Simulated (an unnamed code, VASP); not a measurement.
# Li in VASP and in the unnamed code

INCAR

```
  PREC = Accurate
  ENCUT = 520
  EDIFF = 1E-6
  ISMEAR = -1
  SIGMA = 0.03
  LREAL = False
  LASPH = True
  NELM = 100
  ALGO = Normal
  ISIF = 2
  LWAVE = False
  LCHARG = True
  GGA = PS
  LELF = True
  LVHAR = True
  NBANDS = 10
```

KPOINTS

```
regular mesh
0
Gamma
  15 15 8
```

Contents of POSCAR:

```
Li
1.0
    3.1110021516     -0.0311100215     -0.0311100215
   -1.5824431447      2.7097619053     -0.0113870582
   -0.0509300000     -0.0509300000      5.0930000000
Li
2
Direct
    0.3333333333      0.6666666667      0.2500000000
    0.6666666667      0.3333333333      0.7500000000
```

Input for the unnamed code:

```yaml
crystal:
  lattice:
    - [3.1110021516, -0.0311100215, -0.0311100215]
    - [-1.5824431447, 2.7097619053, -0.0113870582]
    - [-0.05093, -0.05093, 5.093]
  atoms:
    - { symbol: Li, position: [0.3333333333, 0.6666666667, 0.25] }
    - { symbol: Li, position: [0.6666666667, 0.3333333333, 0.75] }
kpoints:
  mp_grid: { grid: [15, 15, 8] }
  band_path:
    path:
      - [0.0, 0.0, 0.0]
      - [0.0, 0.0, 0.5]
      - [-0.5, 0.5, 0.0]
      - [0.0, 0.0, 0.0]
      - [0.0, -0.5, 0.0]
      - [-0.5, 0.0, 0.5]
      - [0.0, 0.0, 0.0]
      - [-0.5, 0.0, 0.0]
      - [0.0, -0.5, 0.5]
    npoints: 5
scf:
  occupations: { method: fermi_dirac, width: 0.03 }
hamiltonian:
  xc: pbesol
  pseudopotentials: { kind: all_electron, lapw: { basis_error: 0.00025 } }
output:
  forces: true
  stress: true
  eigenvalues: true
```

Change from the starting cell: equal xy, yz and zx shear strains of -2 %.

Alike in both runs: task single point; functional PBEsol; k mesh 15 × 15 × 8; occupations fermi-dirac, width 0.03 eV; no spin polarisation.

```csv
,VASP,unnamed code
version,VASP 6.6.1,unnamed code
potentials or method,"VASP PAW PBE potentials, release 64 (Li_sv), cutoff 520 eV","all-electron LAPW, scalar-relativistic"
```

VASP gave:

- rms of the force components (eV/Å): 0.003

**Question.** Which values does the unnamed code return?

**Answer.** rms of the force components (eV/Å): 0.004.

VASP's potentials were made for PBE, not for PBEsol. Atom by atom the forces differ by 0.000 eV/Å (rms over components). The unnamed code ran all-electron here, and VASP with PAW potentials.

Noted on VASP's run: the cutoff is under 1.25 times that of the potentials, so the pressure is a little rough.

How long it took:

- unnamed code: 21 s of wall time on 1 thread of an Arm Neoverse V1, started by `dft run input.yaml --threads 1 --pin off --max-ram 3072MiB --backend cpu --events-out ev --progress --plain --runs-dir out`.

Each run was timed once on a host shared with other jobs, which can slow it. A time includes anything else that the run computed. The unnamed code was a development build.
